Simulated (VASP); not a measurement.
Runs of VASP 6.6.1 on I. The structure is that of space group Fm-3m (No. 225), or close to it. The cells are those of the table. 

```tsv
task	cell	cutoff (eV)	k mesh for the DOS	occupations for the DOS	gap on the mesh (eV)	pressure (GPa)
single point	a = 3.750 Å, angles 60.0°, 1 atom	520	-	-	none	(a)
electric field gradients	a = 3.750 Å, angles 60.0°, 1 atom	520	-	-	none	-1.1
single point	a = 3.714 Å, angles 60.0°, 1 atom	520	-	-	none	-0.7
electric field gradients	a = 3.641 Å, angles 60.0°, 1 atom	520	-	-	none	0.8
single point	a = 3.678 Å, angles 60.0°, 1 atom	520	-	-	none	0.0
electric field gradients	a = 3.603 Å, angles 60.0°, 1 atom	520	-	-	none	1.7
relaxation of cell and atoms	relaxed from a = 2.753 Å, angles 60.0°, 1 atom	600	-	-	none	0.0
electric field gradients	a = 3.714 Å, angles 60.0°, 1 atom	520	-	-	none	-0.6
single point	a = 3.603 Å, angles 60.0°, 1 atom	520	-	-	none	1.7
electric field gradients	a = 3.678 Å, angles 60.0°, 1 atom	520	-	-	none	0.0
single point	a = 3.641 Å, angles 60.0°, 1 atom	520	-	-	none	0.8
```

Alike in all rows: level PBE; potentials or basis VASP PAW PBE potentials, release 64 (I); no spin polarisation; k mesh 14 × 14 × 14; smearing fermi-dirac 0.08 eV.

Problem. Fill in the values left out.

Solution. (a) -1.2.

Caveats: spin-orbit coupling is left out, which moves the levels of the heavy elements; an odd number of electrons without spin polarisation forces a metal; a magnetic or distorted state may lie lower.

A k mesh can miss the band edges, and the runs leave out spin-orbit coupling on I.

A gap of «none» marks levels without a gap at the run's occupations.

Time and hardware: 11 timed runs behind this took 19 to 58 s of wall time each (median 26 s), on one MPI rank of Intel Xeon Platinum 8375C (Ice Lake). Of these: PBE single point (5 runs), 19 to 34 s each; PBE cell relaxation, 58 s. Launch command: `mpirun -np 1 vasp_std > vasp.out`. Each time covers all that its run computed. The hosts were shared, so the times are rough.
